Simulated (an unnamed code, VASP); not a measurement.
# Cu: VASP beside the unnamed code

```xyz
2
Lattice="1.2672 -4.1354 0.0000 1.2672 4.1354 0.0000 0.0000 0.0000 2.3765" Properties=species:S:1:pos:R:3 pbc="T T T"
Cu    1.2672    3.0282    0.5941
Cu    1.2672   -3.0282    1.7824
```

Change from the starting cell: strain +0.040 along x and y, -0.040 along z, atoms carried along.

Alike in both runs: task single point; functional PBEsol; k mesh 20 × 20 × 20; occupations gaussian, width 0.15 eV; no spin polarisation.

|  | VASP | unnamed code |
| --- | --- | --- |
| version | VASP 6.6.1 | unnamed code |
| potentials or method | VASP PAW PBE potentials, release 64 (Cu) | scalar-relativistic, plane waves, PAW |
| plane-wave cutoff (eV) | 520 | 420 |
| valence electrons in the cell | 22 | 38 |

The unnamed code gave:

```
gap on the k mesh at the Fermi level (eV)                     : none
pressure (GPa)                                                : -5.0
traceless stress, the component that is largest in VASP (GPa) : 10.91
rms of the force components (eV/Å)                            : 0.043
```

Problem. Estimate VASP's values.

Solution. gap on the k mesh at the Fermi level (eV): none; pressure (GPa): -4.1; traceless stress, the component that is largest in VASP (GPa): 10.93; rms of the force components (eV/Å): 0.041.

VASP's potentials were made for PBE, not for PBEsol. Atom by atom the forces differ by 0.003 eV/Å (rms over components). A gap of «none» marks a metal or a gap that the smearing closes. VASP's potentials hold 22 valence electrons a cell and the unnamed code's 38, so a difference there can come from the potentials and not from the codes.

Cost of the runs:

|  | VASP | unnamed code |
| --- | --- | --- |
| wall time | not given | 30 s |
| run on | 1 core | 1 thread |
| processor | Intel Xeon 8259CL | Intel Xeon at 2.7 GHz |
| launch command | `mpirun -np 1 vasp_std > vasp.out` | `dft run input.yaml --threads 1 --pin off --max-ram 2560MiB --backend cpu --events-out ev --progress --plain --runs-dir out` |

Each time is that of a single run on a shared host, so it is rough. A run may also have computed things that aren't shown. The unnamed code was a development build. These times show the scale of the cost.
